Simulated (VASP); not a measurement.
# NaH (Fm-3m) in VASP: settings compared

Aim: see how the results for NaH move with the level of theory and the settings. Levels: LDA, r2SCAN. Tasks: electric field gradients.

All numbers are computed with VASP 6.6.1; they aren't measurements. Logs are shortened: lines on timing, memory, paths and dates and some standing lists are left out, and cuts for length are marked.

## 1. The cell of the first run

It takes space group Fm-3m (No. 225, cubic). Conventional cell: a = 4.944 Å, b = 4.944 Å, c = 4.944 Å, α = 90.00°, β = 90.00°, γ = 90.00°. Within 3.3 Å of Na (site symmetry m-3m) lie 6 H at 2.47 Å. Within 3.3 Å of H (site symmetry m-3m) lie 6 Na at 2.47 Å.

## 2. Electric field gradients, LDA (15.11 Å³/atom)

Input file INCAR:

```
ALGO     = Normal         # electronic algorithm
EDIFF    = 1E-8           # SCF threshold, eV
ENCUT    = 400            # plane-wave cutoff, eV
GGA      = CA             # functional
GGA_COMPAT= F            
ISIF     = 2              # what is computed and relaxed
ISMEAR   = -1             # smearing method
LASPH    = T              # aspherical terms in the spheres
LCHARG   = F              # write CHGCAR
LEFG     = T            
LREAL    = F              # projectors in reciprocal space
LWAVE    = F              # write WAVECAR
NBANDS   = 11             # bands
NELM     = 120            # most SCF steps
PREC     = Accurate       # precision mode
SIGMA    = 0.03           # smearing width, eV
```

Input file KPOINTS:

```
k-points
0
Gamma
  9 9 9
```

Input file POSCAR:

```
NaH
1.0
    0.0000000000      2.4721089453      2.4721089453
    2.4721089453      0.0000000000      2.4721089453
    2.4721089453      2.4721089453      0.0000000000
Na H
1 1
Direct
    0.0000000000      0.0000000000      0.0000000000
    0.5000000000      0.5000000000      0.5000000000
```

Potentials or basis: VASP PAW LDA potentials, release 64 (Na_pv, H).

Started as:

```console
cat potpaw_LDA.64/Na_pv/POTCAR potpaw_LDA.64/H/POTCAR > POTCAR
mpirun -np 1 vasp_std > vasp.out
```

OUTCAR:

```text
EDIFF = 1E-8
   ENCUT = 400
   GGA = CA
   ISIF = 2
   ISMEAR = -1
   LASPH = T
   LREAL = F
   NELM = 120
   PREC = Accurate

 ion  position               nearest neighbor table
   1  0.000  0.000  0.000-
   2  0.500  0.500  0.500-

  LATTYP: Found a face centered cubic cell.
 ALAT       =     4.9442178906

  Lattice vectors:

 A1 = (   0.0000000000,   2.4721089453,   2.4721089453)
 A2 = (   2.4721089453,   0.0000000000,   2.4721089453)
 A3 = (   2.4721089453,   2.4721089453,   0.0000000000)

Analysis of symmetry for initial positions (statically):
=====================================================================
 Subroutine PRICEL returns:
 Original cell was already a primitive cell.

 Routine SETGRP: Setting up the symmetry group for a
 face centered cubic supercell.

 Subroutine GETGRP returns: Found 48 space group operations
 (whereof 48 operations were pure point group operations)
 out of a pool of 48 trial point group operations.

The static configuration has the point symmetry O_h .

Analysis of symmetry for dynamics (positions and initial velocities):
=====================================================================
 Subroutine PRICEL returns:
 Original cell was already a primitive cell.

 Routine SETGRP: Setting up the symmetry group for a
 face centered cubic supercell.

 Subroutine GETGRP returns: Found 48 space group operations
 (whereof 48 operations were pure point group operations)
 out of a pool of 48 trial point group operations.

The dynamic configuration has the point symmetry O_h .

 Subroutine INISYM returns: Found 48 space group operations
 (whereof 48 operations are pure point group operations),
 and found     1 'primitive' translations

----------------------------------------------------------------------------------------

                                     Primitive cell

  volume of cell :      30.2157

  direct lattice vectors                    reciprocal lattice vectors
     0.000000000  2.472108945  2.472108945    -0.202256458  0.202256458  0.202256458
     2.472108945  0.000000000  2.472108945     0.202256458 -0.202256458  0.202256458
     2.472108945  2.472108945  0.000000000     0.202256458  0.202256458 -0.202256458

  length of vectors
[... 130 lines left out ...]

 val. band max:       -1.4862349269   @ k =  -0.3333   0.4444   0.1111
 cond. band min:       2.1121282934   @ k =  -0.4444   0.1111   0.0000
 fundamental gap:      3.5983632203
 Fermi energy:        -0.7309205299

 k-point     1 :       0.0000    0.0000    0.0000
  band No.  band energies     occupation
      1     -23.7157      2.00000
      2     -23.7157      2.00000
      3     -23.7157      2.00000
      4      -5.0179      2.00000
      5       8.3779      0.00000
      6      13.2773      0.00000
      7      13.2773      0.00000
      8      13.2773      0.00000
      9      14.0875      0.00000
     10      14.0875      0.00000
     11      14.0875      0.00000
[... 309 lines left out ...]
 k-point    24 :       0.4444    0.4444    0.0000
  band No.  band energies     occupation
      1     -23.7829      2.00000
      2     -23.7414      2.00000
      3     -23.7414      2.00000
      4      -1.7884      2.00000
      5       2.9765      0.00000
      6       8.0815      0.00000
      7       8.5557      0.00000
      8       8.5557      0.00000
      9       9.4693      0.00000
     10      20.6041      0.00000
     11      22.3233      0.00000

 [... further k-points ...]

------------------------ aborting loop because EDIFF is reached ----------------------------------------

  FORCE on cell =-STRESS in cart. coord.  units (eV):
  Direction    XX          YY          ZZ          XY          YZ          ZX
  --------------------------------------------------------------------------------------
  -------------------------------------------------------------------------------------
  Total       -0.6943477     -0.6943477     -0.6943477      0.0000000      0.0000000      0.0000000
  in kB      -36.8175392    -36.8175392    -36.8175392      0.0000000      0.0000000      0.0000000
  external PRESSURE =     -36.8175392 kB  Pullay stress =       0.0000000 kB

 VOLUME and BASIS-vectors are now :
 -----------------------------------------------------------------------------
  energy-cutoff  :      400.00
  volume of cell :       30.22
      direct lattice vectors                 reciprocal lattice vectors
     0.000000000  2.472108945  2.472108945    -0.202256458  0.202256458  0.202256458
     2.472108945  0.000000000  2.472108945     0.202256458 -0.202256458  0.202256458
     2.472108945  2.472108945  0.000000000     0.202256458  0.202256458 -0.202256458

 POSITION                                       TOTAL-FORCE (eV/Angst)
 -----------------------------------------------------------------------------------
      0.00000      0.00000      0.00000        -0.000000      0.000000      0.000000
      2.47211      2.47211      2.47211         0.000000      0.000000      0.000000
 -----------------------------------------------------------------------------------
    total drift:                                0.000000     -0.000000     -0.000000

  FREE ENERGIE OF THE ION-ELECTRON SYSTEM (eV)
  ---------------------------------------------------
  free  energy   TOTEN  =        -5.3553405806 eV

  energy  without entropy=       -5.3553405806  energy(sigma->0) =       -5.35534058

 Electric field gradients (V/A^2)
---------------------------------------------------------------------
 ion       V_xx      V_yy      V_zz      V_xy      V_xz      V_yz
---------------------------------------------------------------------
   1       0.000     0.000    -0.000    -0.002    -0.002    -0.002
   2       0.000     0.000     0.000    -0.000    -0.000    -0.000
---------------------------------------------------------------------

 Electric field gradients after diagonalization (V/A^2)
 (convention: |V_zz| > |V_xx| > |V_yy|)
----------------------------------------------------------------------
 ion       V_xx      V_yy      V_zz     asymmetry (V_yy - V_xx)/ V_zz
----------------------------------------------------------------------
   1       0.002     0.002    -0.005       0.000
   2       0.000     0.000    -0.000       0.000
----------------------------------------------------------------------

           NMR quadrupolar parameters

 Cq : quadrupolar parameter    Cq=e*Q*V_zz/h
 eta: asymmetry parameters     (V_yy - V_xx)/ V_zz
 Q  : nuclear electric quadrupole moment in mb (millibarn)
----------------------------------------------------------------------
 ion       Cq(MHz)       eta       Q (mb)
----------------------------------------------------------------------
   1      -0.000       0.000       1.000
   2      -0.000       0.000       1.000
----------------------------------------------------------------------
```

OSZICAR:

```text
N       E                     dE             d eps       ncg     rms          rms(c)
DAV:   1     0.351582738245E+02    0.35158E+02   -0.39491E+03   781   0.598E+02
DAV:   2    -0.465716221171E+01   -0.39815E+02   -0.39420E+02   800   0.175E+02
DAV:   3    -0.575158853504E+01   -0.10944E+01   -0.10934E+01   935   0.293E+01
DAV:   4    -0.575885459039E+01   -0.72661E-02   -0.72657E-02   903   0.245E+00
DAV:   5    -0.575892748391E+01   -0.72894E-04   -0.72893E-04   900   0.244E-01    0.293E+00
DAV:   6    -0.544028164021E+01    0.31865E+00   -0.33566E-01   893   0.276E+00    0.133E+00
DAV:   7    -0.535428233704E+01    0.85999E-01   -0.29984E-01   880   0.190E+00    0.325E-01
DAV:   8    -0.535560090569E+01   -0.13186E-02   -0.70956E-03   854   0.902E-01    0.673E-02
DAV:   9    -0.535535602490E+01    0.24488E-03   -0.12629E-03  1057   0.347E-01    0.218E-02
DAV:  10    -0.535533995289E+01    0.16072E-04   -0.72253E-05   871   0.453E-02    0.291E-03
DAV:  11    -0.535534059521E+01   -0.64232E-06   -0.19015E-06   899   0.838E-03    0.230E-03
DAV:  12    -0.535534058064E+01    0.14579E-07   -0.10672E-07   875   0.137E-03    0.191E-04
DAV:  13    -0.535534058061E+01    0.23078E-10   -0.48104E-09   665   0.458E-04
   1 F= -.53553406E+01 E0= -.53553406E+01  d E =-.840850E-12
```

stdout:

```text
POSCAR found type information on POSCAR NaH
 POSCAR found :  2 types and       2 ions
 scaLAPACK will be used
 LDA part: xc-table for (Slater(with rela. corr.)+CA(PZ))
 , standard interpolation
 POSCAR, INCAR and KPOINTS ok, starting setup
 FFT: planning ... GRIDC
 FFT: planning ... GRID_SOFT
 FFT: planning ... GRID
 WAVECAR not read
 entering main loop
ion   1

ion   2
```

It took 4.4 s on 1 thread of Intel Xeon Platinum 8259CL at 2.50GHz (Skylake/Cascade Lake), shared host; peak memory 0.12 GiB.

What came out:

```
Free energy                             : -5.3553 eV
Pressure                                : -3.7 GPa
Band gap on the k mesh                  : 3.60 eV (least direct gap 4.32 eV)
Largest electric field gradient by atom : under 0.05 V/Å² on every atom
```

Levels at points of the mesh, in eV from the valence-band top:
```tsv
k point	band 1	band 2	band 3	band 4	band 5	band 6	band 7	band 8
(0.00, 0.00, 0.00)	-22.23	-22.23	-22.23	-3.53	9.86	14.76	14.76	14.76
```

Caveat: the cell stands under tension; an odd mesh through Γ misses points on the zone boundary, where band edges can lie.

## 3. Electric field gradients, r2SCAN (15.11 Å³/atom)

POSCAR is that of step 2.

Input file INCAR.step1:

```
PREC = Accurate ; ENCUT = 440
ISMEAR = -1 ; SIGMA = 0.03
LREAL = F ; LASPH = T
NELM = 120 ; NBANDS = 11
GGA = PE ; ALGO = Normal
EDIFF = 1E-5 ; LWAVE = T
LCHARG = F ; GGA_COMPAT = F
```

Input file INCAR.step2:

```
PREC = Accurate ; ENCUT = 440
EDIFF = 1E-8 ; ISMEAR = -1
SIGMA = 0.03 ; LREAL = F
LASPH = T ; NELM = 120
ALGO = Normal ; ISIF = 2
LWAVE = F ; LCHARG = F
METAGGA = R2SCAN ; LMIXTAU = T
LEFG = T ; NBANDS = 11
ISTART = 1 ; GGA_COMPAT = F
```

Input file KPOINTS:

```
Automatic mesh
0
Gamma
  9 9 9
```

Potentials or basis: VASP PAW PBE potentials, release 64 (Na_pv, H).

Started as:

```console
cat potpaw_PBE.64/Na_pv/POTCAR potpaw_PBE.64/H/POTCAR > POTCAR
cp INCAR.step1 INCAR
mpirun -np 1 vasp_std > vasp.out
cp INCAR.step2 INCAR
mpirun -np 1 vasp_std > vasp.out
```

OUTCAR:

```text
PREC = Accurate
   ENCUT = 440
   EDIFF = 1E-8
   ISMEAR = -1
   LREAL = F
   LASPH = T
   NELM = 120
   ISIF = 2
   METAGGA = R2SCAN
   ISTART = 1

 ion  position               nearest neighbor table
   1  0.000  0.000  0.000-
   2  0.500  0.500  0.500-

  LATTYP: Found a face centered cubic cell.
 ALAT       =     4.9442178906

  Lattice vectors:

 A1 = (   0.0000000000,   2.4721089453,   2.4721089453)
 A2 = (   2.4721089453,   0.0000000000,   2.4721089453)
 A3 = (   2.4721089453,   2.4721089453,   0.0000000000)

Analysis of symmetry for initial positions (statically):
=====================================================================
 Subroutine PRICEL returns:
 Original cell was already a primitive cell.

 Routine SETGRP: Setting up the symmetry group for a
 face centered cubic supercell.

 Subroutine GETGRP returns: Found 48 space group operations
 (whereof 48 operations were pure point group operations)
 out of a pool of 48 trial point group operations.

The static configuration has the point symmetry O_h .

Analysis of symmetry for dynamics (positions and initial velocities):
=====================================================================
 Subroutine PRICEL returns:
 Original cell was already a primitive cell.

 Routine SETGRP: Setting up the symmetry group for a
 face centered cubic supercell.

 Subroutine GETGRP returns: Found 48 space group operations
 (whereof 48 operations were pure point group operations)
 out of a pool of 48 trial point group operations.

[... 476 lines left out ...]
 k-point    24 :       0.4444    0.4444    0.0000
  band No.  band energies     occupation
      1     -24.7429      2.00000
      2     -24.7060      2.00000
      3     -24.7060      2.00000
      4      -1.9636      2.00000
      5       3.5886      0.00000
      6       8.8683      0.00000
      7       9.3647      0.00000
      8       9.3647      0.00000
      9      10.8420      0.00000
     10      21.7395      0.00000
     11      23.5744      0.00000

 [... further k-points ...]

------------------------ aborting loop because EDIFF is reached ----------------------------------------

  FORCE on cell =-STRESS in cart. coord.  units (eV):
  Direction    XX          YY          ZZ          XY          YZ          ZX
  --------------------------------------------------------------------------------------
  -------------------------------------------------------------------------------------
  Total       -0.4360591     -0.4360591     -0.4360591      0.0000000      0.0000000      0.0000000
  in kB      -23.1218789    -23.1218789    -23.1218789      0.0000000      0.0000000      0.0000000
  external PRESSURE =     -23.1218789 kB  Pullay stress =       0.0000000 kB

 VOLUME and BASIS-vectors are now :
 -----------------------------------------------------------------------------
  energy-cutoff  :      440.00
  volume of cell :       30.22
      direct lattice vectors                 reciprocal lattice vectors
     0.000000000  2.472108945  2.472108945    -0.202256458  0.202256458  0.202256458
     2.472108945  0.000000000  2.472108945     0.202256458 -0.202256458  0.202256458
     2.472108945  2.472108945  0.000000000     0.202256458  0.202256458 -0.202256458

 POSITION                                       TOTAL-FORCE (eV/Angst)
 -----------------------------------------------------------------------------------
      0.00000      0.00000      0.00000         0.000000      0.000000      0.000000
      2.47211      2.47211      2.47211        -0.000000     -0.000000     -0.000000
 -----------------------------------------------------------------------------------
    total drift:                                0.000000     -0.000000     -0.000000

  FREE ENERGIE OF THE ION-ELECTRON SYSTEM (eV)
  ---------------------------------------------------
  free  energy   TOTEN  =        -7.5827241679 eV

  energy  without entropy=       -7.5827241679  energy(sigma->0) =       -7.58272417

 Electric field gradients (V/A^2)
---------------------------------------------------------------------
 ion       V_xx      V_yy      V_zz      V_xy      V_xz      V_yz
---------------------------------------------------------------------
   1      -0.000    -0.000    -0.000     0.004     0.004     0.004
   2      -0.000    -0.000     0.000    -0.000    -0.000    -0.000
---------------------------------------------------------------------

 Electric field gradients after diagonalization (V/A^2)
 (convention: |V_zz| > |V_xx| > |V_yy|)
----------------------------------------------------------------------
 ion       V_xx      V_yy      V_zz     asymmetry (V_yy - V_xx)/ V_zz
----------------------------------------------------------------------
   1      -0.004    -0.004     0.008       0.000
   2       0.000     0.000    -0.000       0.000
----------------------------------------------------------------------

           NMR quadrupolar parameters

 Cq : quadrupolar parameter    Cq=e*Q*V_zz/h
 eta: asymmetry parameters     (V_yy - V_xx)/ V_zz
 Q  : nuclear electric quadrupole moment in mb (millibarn)
----------------------------------------------------------------------
 ion       Cq(MHz)       eta       Q (mb)
----------------------------------------------------------------------
   1       0.000       0.000       1.000
   2      -0.000       0.000       1.000
----------------------------------------------------------------------
```

OUTCAR.step1:

```text
PREC = Accurate
   ENCUT = 440
   ISMEAR = -1
   LREAL = F
   LASPH = T
   NELM = 120
[... 554 lines left out ...]
 -----------------------------------------------------------------------------------
      0.00000      0.00000      0.00000        -0.000000      0.000000      0.000000
      2.47211      2.47211      2.47211         0.000000     -0.000000     -0.000000
 -----------------------------------------------------------------------------------
    total drift:                                0.000000     -0.000000     -0.000000

  FREE ENERGIE OF THE ION-ELECTRON SYSTEM (eV)
  ---------------------------------------------------
  free  energy   TOTEN  =        -5.0773707603 eV

  energy  without entropy=       -5.0773707603  energy(sigma->0) =       -5.07737076
```

Run time: 28 s. Hardware: 1 thread of Intel Xeon Platinum 8259CL at 2.50GHz (Skylake/Cascade Lake), shared host; peak memory 0.14 GiB.

What came out:

```yaml
Free_energy: -7.5827 eV
Pressure: -2.3 GPa
Band_gap_on_the_k_mesh: 4.53 eV (least direct gap 5.19 eV)
Largest_electric_field_gradient_by_atom: under 0.05 V/Å² on every atom
```

Levels at points of the mesh, in eV from the valence-band top:
```csv
k point,band 2,band 3,band 4,band 5,band 6,band 7
"(0.00, 0.00, 0.00)",-22.98,-22.98,-3.31,10.88,15.90,15.90
```

Caveat: the PAW data sets were made with another functional, which shifts forces and pressure a little; an odd mesh through Γ misses points on the zone boundary, where band edges can lie.

(Continued in part 2 of 2.)
